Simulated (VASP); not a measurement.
A run of VASP 6.6.1 is set up as follows.

File INCAR:

```
SYSTEM = Ta6F
  PREC = Accurate
  ENCUT = 520
  EDIFF = 1E-6
  ISMEAR = 0
  SIGMA = 0.1
  LREAL = .FALSE.
  LASPH = .TRUE.
  NELM = 150
  ALGO = Normal
  ISIF = 2
  LWAVE = .FALSE.
  LCHARG = .FALSE.
  ISPIN = 2
  MAGMOM = 0 0 0 0 0 0 1
  LORBIT = 11
  LMAXMIX = 4
  LDIPOL = .TRUE.
  IDIPOL = 3
  DIPOL = 0.5 0.5 0.315
  NBANDS = 50
```

Contents of KPOINTS:

```
Automatic mesh
0
G
  6 6 1
  0 0 0
```

Contents of POSCAR:

```
Ta6F
1.0
    4.6002247516      0.0000000000      0.0000000000
   -2.3001123758      3.9839114980      0.0000000000
    0.0000000000      0.0000000000     21.4017722141
Ta F
6 1
Direct
    0.6666666667      0.3333333333      0.1869004099
    0.3333333333      0.6666666667      0.2307760729
    0.0000000000      0.0000000000      0.2746517360
    0.6666666667      0.3333333333      0.3157775353
    0.3333333333      0.6666666667      0.3543568624
    0.0000000000      0.0000000000      0.3925736677
    0.3333333333     -0.3333333333      0.4533163010
```

Potentials or basis: VASP PAW LDA potentials, release 64 (Ta_pv, F).

Command:

```sh
$ cat potpaw_LDA.64/Ta_pv/POTCAR potpaw_LDA.64/F/POTCAR > POTCAR
$ mpirun -np 1 vasp_std > vasp.out
```

**Question.** What does it give for the net moment?

**Answer.** 0.00 μB per cell.

**Question.** Estimate the largest force.

**Answer.** 2.052 eV/Å.

Forces in eV/Å, atoms in the order of the input:
```
Ta   0.000  0.000  1.848
Ta   0.000  0.000 -0.947
Ta   0.000  0.000 -1.742
Ta   0.000  0.000 -0.392
Ta   0.000  0.000  2.052
Ta   0.000  0.000  0.201
F    0.000  0.000 -1.019
```

The LDA single point behind this (7 atoms in its input) needed 16 min of wall time on one MPI rank of Intel Xeon 8481C. The host was shared with other jobs.
